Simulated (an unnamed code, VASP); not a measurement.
## Two plane-wave programs on CrSeS

```xyz
3
Lattice="3.1547 0.0000 0.0000 -1.5773 2.7320 0.0000 0.0000 0.0000 29.8098" Properties=species:S:1:pos:R:3 pbc="T T T"
Cr    0.0000    0.0000    9.0804
S     0.0000    1.8214   10.4584
Se    1.5773    0.9107    7.4612
```

Alike in both runs: task single point; functional PBE; k mesh 2 × 2 × 1; occupations fermi-dirac, width 0.02 eV; no spin polarisation.

```csv
,VASP,unnamed code
version,VASP 6.6.1,unnamed code
potentials or method,"VASP PAW PBE potentials, release 64 (Cr_pv, S, Se)",plane waves
plane-wave cutoff (eV),400,420
valence electrons in the cell,24,36
```

```csv
,VASP,unnamed code,unnamed code less VASP
rms of the force components (eV/Å),0.443,0.458,+0.0143
```

Atom by atom the forces differ by 0.016 eV/Å (rms over components). VASP's potentials hold 24 valence electrons a cell and the unnamed code's 36, so a difference there can come from the potentials and not from the codes.

The k mesh is coarse, so the values compare programs but aren't converged.

Time and hardware:

|  | VASP | unnamed code |
| --- | --- | --- |
| wall time | not given | 0.77 s |
| run on | 1 core | 4 threads |
| processor | Intel Xeon 6975P-C (Granite Rapids) | Arm Neoverse V1 |
| launch command | `mpirun -np 1 vasp_std > vasp.out` | `dft run input.yaml --threads 4 --pin off --max-ram 4608MiB --backend cpu --events-out ev --progress --plain --runs-dir out` |

Each run was timed once on a shared host, so it is rough. A time includes anything else that the run computed. The unnamed code was a development build. These times show the scale of the cost.
